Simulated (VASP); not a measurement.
# Al15N15O (a cell with a defect) in VASP: a series of runs

Runs on Al15N15O (a cell with a defect). Level: PBE. Tasks: single point.

Program: VASP 6.6.1. These are calculated values, not measurements. Logs are shortened: lines on timing, memory, paths and dates and some standing lists are left out, and cuts for length are marked.

## 1. The cell of the first run

The cell holds a defect, 31 atoms: a = 6.260 Å, b = 6.260 Å, c = 10.035 Å, α = 90.00°, β = 90.00°, γ = 120.00°.

## 2. Single point, PBE

INCAR

```
PREC     = Accurate       # precision mode
ENCUT    = 520            # plane-wave cutoff, eV
EDIFF    = 1E-6           # SCF threshold, eV
ISMEAR   = 0              # smearing method
SIGMA    = 0.01           # smearing width, eV
LREAL    = Auto         
LASPH    = True           # aspherical terms in the spheres
NELM     = 120            # most SCF steps
ALGO     = Normal         # electronic algorithm
ISIF     = 2              # what is computed and relaxed
LWAVE    = False          # write WAVECAR
LCHARG   = False          # write CHGCAR
GGA      = PE             # functional
NELECT   = 128.0        
NBANDS   = 84             # bands
GGA_COMPAT= False        
ISYM     = -1
```

KPOINTS

```
explicit points
1
Reciprocal
  0.25000000   0.25000000   0.25000000 1
```

POSCAR

```
Al15N15O
1.0
    6.2595139102      0.0000000601      0.0000000000
   -3.1297570100      5.4208980298      0.0000000000
    0.0000000000      0.0000000000     10.0348065900
Al O N
15 1 15
Direct
    0.3327612402      0.1672482169      0.2522982703
    0.3303288376      0.1697257775      0.7487824117
    0.1660809004      0.3339120823      0.9925718447
    0.3325547866      0.6629680207      0.2579225529
    0.1695057152      0.8266769205      0.4968209826
    0.3297315887      0.6611231813      0.7451987401
    0.1670790711      0.8338330675      1.0017325290
    0.8370106211      0.1674334394      0.2578940604
    0.6735378787      0.3305784373      0.4968143613
    0.8388368732      0.1702048637      0.7451925827
    0.6662140774      0.3329794364      1.0017141880
    0.8323011523      0.6676377832      0.2514965431
    0.6613058317      0.8386522574      0.4973345845
    0.8321258194      0.6679878835      0.7469265650
    0.6650223435      0.8349857018      1.0000847339
    0.3453949060      0.1548398085      0.4332520064
    0.1691420850      0.3308664745      0.1864542298
    0.3348795742      0.1651439162      0.9421638693
    0.1680864469      0.3318418247      0.7127690955
    0.3409022006      0.6843485618      0.4376688130
    0.1660287252      0.8316956042      0.1905772851
    0.3330736059      0.6737681213      0.9408973766
    0.1677324972      0.8351462305      0.6881178327
    0.8156531603      0.1589824775      0.4376460909
    0.6681731735      0.3338043693      0.1905539087
    0.8262019514      0.1668896514      0.9408794559
    0.6650237350      0.3323333013      0.6881336214
    0.8311474805      0.6688554482      0.4398303390
    0.6685159034      0.8313700299      0.1877971270
    0.8319164071      0.6681004168      0.9389220880
    0.6670647407      0.8327333645      0.6919342205
```

Potentials or basis: VASP PAW PBE potentials, release 64 (Al, O, N).

Command:

```sh
$ cat potpaw_PBE.64/Al/POTCAR potpaw_PBE.64/O/POTCAR potpaw_PBE.64/N/POTCAR > POTCAR
$ mpirun -np 1 vasp_std > vasp.out
```

OUTCAR:

```text
PREC = Accurate
   ENCUT = 520
   EDIFF = 1E-6
   ISMEAR = 0
   LREAL = Auto
   LASPH = True
   NELM = 120
   ISIF = 2
   GGA = PE
   NELECT = 128.0
   ISYM = -1

 ion  position               nearest neighbor table
   1  0.333  0.167  0.252-  16 1.82  17 1.89  25 1.92  21 1.92   5 3.07   9 3.07   7 3.10  11 3.10
                             4 3.10   8 3.10  12 3.13  12 3.13   8 3.16   4 3.16   3 3.17
   2  0.330  0.170  0.749-  19 1.80  23 1.91  27 1.91  18 1.94   3 3.03   6 3.08  10 3.08  11 3.12
                             7 3.12  14 3.13  14 3.13   5 3.14   9 3.14  10 3.18   6 3.18
   3  0.166  0.334  0.993-  18 1.90  22 1.91  26 1.91  17 1.95   2 3.03   6 3.05  10 3.05  11 3.13
                             7 3.13  15 3.13  15 3.13   7 3.13  11 3.13   1 3.17   8 3.20   4 3.21
   4  0.333  0.663  0.258-  20 1.81  17 1.94  21 1.94  29 1.95   5 2.98  13 2.99   8 3.10   1 3.10
                            12 3.11  12 3.15   7 3.15  15 3.15   1 3.16   8 3.16   3 3.21
   5  0.170  0.827  0.497-  20 1.80  16 1.89  23 1.92  28 1.92   4 2.98  13 3.04   6 3.05  12 3.07
                             1 3.07   9 3.10  14 3.11   2 3.14   9 3.15  13 3.22
   6  0.330  0.661  0.745-  19 1.81  31 1.91  23 1.91  22 1.97   3 3.05   5 3.05  13 3.07  10 3.07
                             2 3.08  14 3.12  14 3.14  15 3.14   7 3.15   2 3.18  10 3.19
   7  0.167  0.834  0.002-  22 1.87  18 1.89  21 1.90  30 1.92  12 3.09   1 3.10  15 3.11   2 3.12
                            11 3.12   3 3.13   3 3.13  11 3.14  14 3.14  15 3.15   6 3.15   4 3.15
   8  0.837  0.167  0.258-  24 1.81  17 1.94  25 1.94  29 1.95   9 2.98  13 2.99   4 3.10   1 3.10
                            12 3.11  12 3.15  11 3.15  15 3.15   1 3.16   4 3.16   3 3.20
   9  0.674  0.331  0.497-  24 1.80  16 1.89  27 1.92  28 1.92   8 2.98  13 3.04  10 3.05  12 3.07
[... 15 lines left out ...]
  18  0.335  0.165  0.942-   7 1.89  11 1.89   3 1.90   2 1.94
  19  0.168  0.332  0.713-   2 1.80  10 1.81   6 1.81
  20  0.341  0.684  0.438-   5 1.80   4 1.81  13 1.84
  21  0.166  0.832  0.191-   7 1.90  12 1.91   1 1.92   4 1.94
  22  0.333  0.674  0.941-   7 1.87  15 1.90   3 1.91   6 1.97
  23  0.168  0.835  0.688-   6 1.91  14 1.91   2 1.91   5 1.92
  24  0.816  0.159  0.438-   9 1.80   8 1.81  13 1.84
  25  0.668  0.334  0.191-  11 1.90  12 1.91   1 1.92   8 1.94
  26  0.826  0.167  0.941-  11 1.87  15 1.90   3 1.91  10 1.96
  27  0.665  0.332  0.688-  10 1.91  14 1.91   2 1.91   9 1.92
  28  0.831  0.669  0.440-  12 1.89   9 1.92   5 1.92  13 1.93
  29  0.669  0.831  0.188-  15 1.88  12 1.89   4 1.95   8 1.95
  30  0.832  0.668  0.939-  15 1.91  11 1.92   7 1.92  14 1.93
  31  0.667  0.833  0.692-  14 1.87   6 1.91  10 1.91  13 1.95

IMPORTANT INFORMATION: All symmetrisations will be switched off!
NOSYMM: (Re-)initialisation of all symmetry stuff for point group C_1.

----------------------------------------------------------------------------------------

                                     Primitive cell

  volume of cell :     340.5029

  direct lattice vectors                    reciprocal lattice vectors
     6.259513910  0.000000060  0.000000000     0.159756813  0.092235641  0.000000000
    -3.129757010  5.420898030  0.000000000    -0.000000002  0.184471279  0.000000000
[... 122 lines left out ...]
  volume/ion in A,a.u.               =      10.98        74.12
  Fermi-wavevector in a.u.,A,eV,Ry     =   1.181511  2.232733 18.993310  1.395969
  Thomas-Fermi vector in A             =   2.317783
   LORBIT       =      0    0 simple, 1 ext, 2 COOP (PROOUT), +10 PAW based schemes
   GGA     = PE    functional components
   LHFCALC =     F    Hartree Fock is set to
   AEXX    =    0.0000 exact exchange contribution
   IVDW    =     0    specifies the selected vdW correction
   LEPSILON=     F    determine dielectric tensor
   LRPA    =     F    only Hartree local field effects (RPA)
 non-spin polarized calculation
 Gauss-broadening in eV      SIGMA  =   0.01
  energy-cutoff  :      520.00
  volume of cell :      340.50
 maximum number of plane-waves:      9148
 NGX is ok and might be reduce to    48
   NGX = 23   NGY = 23   NGZ = 37

 number of electron     127.9999997 magnetization

 Free energy of the ion-electron system (eV)
  ---------------------------------------------------
  ext. energy  EPLUGINS =         0.00000000
  ---------------------------------------------------
  free energy    TOTEN  =      -216.88993412 eV

  energy without entropy =     -216.88993412  energy(sigma->0) =     -216.88993412

 E-fermi :   6.6712     XC(G=0): -10.7049

 val. band max:        6.5771977426   @ k =   0.2500   0.2500   0.2500
 cond. band min:      10.8021628775   @ k =   0.2500   0.2500   0.2500
 fundamental gap:      4.2249651349
 Fermi energy:         6.6711823723

 k-point     1 :       0.2500    0.2500    0.2500
  band No.  band energies     occupation
      1     -12.3258      2.00000
      2      -9.2559      2.00000
      3      -8.7582      2.00000
      4      -8.6498      2.00000
      5      -8.5323      2.00000
      6      -8.2562      2.00000
[... 68 lines left out ...]
     75      12.4677      0.00000
     76      12.6224      0.00000
 [bands above 76 left out]

------------------------ aborting loop because EDIFF is reached ----------------------------------------

  FORCE on cell =-STRESS in cart. coord.  units (eV):
  Direction    XX          YY          ZZ          XY          YZ          ZX
  --------------------------------------------------------------------------------------
  -------------------------------------------------------------------------------------
  Total       20.9296059     10.9361885     22.7964275     -8.6472391      0.5125229     -0.3346123
  in kB       98.4806208     51.4583329    107.2646254    -40.6880798      2.4115872     -1.5744601
  external PRESSURE =      85.7345263 kB  Pullay stress =       0.0000000 kB

 VOLUME and BASIS-vectors are now :
 -----------------------------------------------------------------------------
  energy-cutoff  :      520.00
  volume of cell :      340.50
      direct lattice vectors                 reciprocal lattice vectors
     6.259513910  0.000000060  0.000000000     0.159756813  0.092235641  0.000000000
    -3.129757010  5.420898030  0.000000000    -0.000000002  0.184471279  0.000000000
     0.000000000  0.000000000 10.034806590     0.000000000  0.000000000  0.099653141

 POSITION                                       TOTAL-FORCE (eV/Angst)
 -----------------------------------------------------------------------------------
      1.55948      0.90664      2.53176        -0.009842      0.005638     -0.003209
      1.53650      0.92007      7.51389         0.000471     -0.000249     -0.002215
     -0.00548      1.81010      9.96027        -0.004999      0.002890     -0.016293
      0.00670      3.59388      2.58820         0.004996     -0.006190     -0.004322
     -1.52627      4.48133      4.98550        -0.007657     -0.014560      0.009711
     -0.00520      3.58388      7.47793         0.007226      0.001396     -0.001763
[... 23 lines left out ...]
      3.11640      3.62170      9.42190         0.005927     -0.003414     -0.004109
      1.56925      4.51416      6.94343        -0.007112      0.004277     -0.000728
 -----------------------------------------------------------------------------------
    total drift:                               -0.000223      0.000307     -0.008492

  FREE ENERGIE OF THE ION-ELECTRON SYSTEM (eV)
  ---------------------------------------------------
  free  energy   TOTEN  =      -216.8899341180 eV

  energy  without entropy=     -216.8899341180  energy(sigma->0) =     -216.88993412
```

stdout:

```text
POSCAR found type information on POSCAR AlO N
 POSCAR found :  3 types and      31 ions
 scaLAPACK will be used
 LDA part: xc-table for (Slater+PW92), standard interpolation
 POSCAR, INCAR and KPOINTS ok, starting setup
 FFT: planning ... GRIDC
 FFT: planning ... GRID_SOFT
 FFT: planning ... GRID
 WAVECAR not read
 entering main loop
 the old and the new charge density differ
 old charge density:   126.00000 new  128.00000
    0.344E+01
```

Wall time 2.4 min (1 thread of Intel Xeon 8259CL, shared host); peak memory 0.39 GiB.

What came out:

```yaml
Free_energy: -216.8899 eV
Largest_force: 0.020 eV/Å
```

Forces in eV/Å, atoms in the order of the input:
```
Al  -0.010  0.006 -0.003
Al   0.000  0.000 -0.002
Al  -0.005  0.003 -0.016
Al   0.005 -0.006 -0.004
Al  -0.008 -0.015  0.010
Al   0.007  0.001 -0.002
Al  -0.003  0.005  0.003
Al   0.008 -0.001 -0.004
Al   0.010  0.014  0.010
Al   0.003 -0.007 -0.002
Al  -0.006  0.000  0.003
Al   0.002 -0.001 -0.002
Al  -0.003  0.002 -0.006
Al   0.002  0.000  0.005
Al  -0.005  0.003  0.006
O    0.007 -0.005  0.000
N   -0.007  0.004  0.002
N    0.008 -0.005 -0.004
N   -0.003  0.002  0.009
N    0.008  0.003  0.004
N   -0.006 -0.001 -0.005
N    0.005 -0.001  0.002
N   -0.003  0.004 -0.001
N    0.002 -0.008  0.004
N   -0.002  0.005 -0.005
N    0.003 -0.004  0.002
N   -0.006  0.000 -0.001
N   -0.001  0.000  0.005
N   -0.004  0.002 -0.002
N    0.006 -0.003 -0.004
N   -0.007  0.004 -0.001
```

Caveat: the cell carries a net charge on a neutralising background, which shifts energy and pressure; the cell is charged against a uniform background, so pressure and absolute levels hang on convention.

## 3. Single point, PBE

INCAR

```
ALGO = Normal ; EDIFF = 1E-6
ENCUT = 520 ; GGA = PE
GGA_COMPAT = False ; ISIF = 2
ISMEAR = 0 ; ISYM = -1
LASPH = True ; LCHARG = False
LREAL = Auto ; LWAVE = False
NBANDS = 84 ; NELM = 120
PREC = Accurate ; SIGMA = 0.01
```

KPOINTS is that of step 2.

POSCAR

```
Al15N15O
1.0
    6.2595139102      0.0000000601      0.0000000000
   -3.1297570100      5.4208980298      0.0000000000
    0.0000000000      0.0000000000     10.0348065900
Al O N
15 1 15
Direct
    0.3288431937      0.1713945077      0.2518704495
    0.3284545480      0.1715625235      0.7510502711
    0.1642186799      0.3357551597      0.9997101441
    0.3461558176      0.6815884301      0.2448939279
    0.1817722137      0.8505488011      0.5025220743
    0.3299279358      0.6574114950      0.7498933910
    0.1683155783      0.8362426836      1.0008603188
    0.8184101748      0.1540824125      0.2446346482
    0.6497135539      0.3182110854      0.5023576064
    0.8425487486      0.1699592259      0.7500101162
    0.6637450847      0.3318240848      1.0008325186
    0.8360016706      0.6644350238      0.2470588292
    0.6891285104      0.8111826870      0.5166673918
    0.8396000345      0.6603500072      0.7530558793
    0.6682534278      0.8316557574      0.9948391613
    0.3295482736      0.1705584576      0.4358000514
    0.1619783699      0.3379370031      0.1987216454
    0.3309486995      0.1689510905      0.9432521521
    0.1673575158      0.3326097599      0.6971678455
    0.4286232690      0.7986563845      0.4249573404
    0.1691520142      0.8381222232      0.1908327587
    0.3320853331      0.6706781685      0.9426192053
    0.1733207420      0.8352066454      0.6889562292
    0.7007393336      0.0708883012      0.4243536531
    0.6621036227      0.3314264285      0.1907713922
    0.8290963471      0.1677939603      0.9426870775
    0.6647266131      0.3263157751      0.6888654008
    0.8472097317      0.6528756577      0.4396075601
    0.6733713788      0.8268553175      0.1824519149
    0.8350145839      0.6648682668      0.9403778241
    0.6729683297      0.8267193452      0.6987035315
```

Potentials or basis: VASP PAW PBE potentials, release 64 (Al, O, N).

Command:

```sh
$ cat potpaw_PBE.64/Al/POTCAR potpaw_PBE.64/O/POTCAR potpaw_PBE.64/N/POTCAR > POTCAR
$ mpirun -np 1 vasp_std > vasp.out
```

Wall time 2.4 min (1 thread of Intel Xeon 8259CL, shared host); peak memory 0.38 GiB.

It converged, with:

```
Free energy            : -229.7358 eV
Pressure               : 0.1 GPa
Largest force          : 0.030 eV/Å
Band gap on the k mesh : 2.65 eV
```

Forces on the atoms (eV/Å):
```
Al  -0.008  0.004 -0.015
Al   0.004 -0.002  0.002
Al  -0.003  0.002 -0.004
Al  -0.001 -0.001  0.001
Al  -0.002 -0.008  0.008
Al  -0.001  0.004  0.003
Al   0.001 -0.004  0.002
Al  -0.001  0.002  0.003
Al   0.007  0.004  0.007
Al  -0.004 -0.001  0.003
Al   0.004  0.001  0.002
Al  -0.001  0.001 -0.003
Al   0.004 -0.002 -0.002
Al   0.001  0.000  0.008
Al   0.002 -0.001  0.004
O    0.006 -0.001  0.001
N   -0.001  0.000  0.004
N    0.000  0.000 -0.003
N   -0.003  0.002  0.002
N   -0.018 -0.024 -0.003
N   -0.003  0.000 -0.003
N    0.000  0.001 -0.002
N    0.002 -0.002  0.001
N    0.011  0.028 -0.004
N   -0.002  0.002 -0.002
N   -0.001 -0.001 -0.002
N    0.002 -0.001  0.002
N   -0.002  0.001 -0.001
N    0.003 -0.002 -0.005
N   -0.001  0.001 -0.004
N    0.003 -0.002 -0.004
```

Stress tensor (GPa, compression positive):
```
 1.40 -5.32  0.78
-5.32 -4.75 -0.45
 0.78 -0.45  3.77
```

Levels at points of the mesh, in eV from the valence-band top:
```tsv
k point	band 60	band 61	band 62	band 63	band 64	band 65	band 66	band 67
(0.25, 0.25, 0.25)	-1.20	-1.13	-0.99	0.00	2.65	4.90	5.04	5.17
```

[end of part 1 of 2]
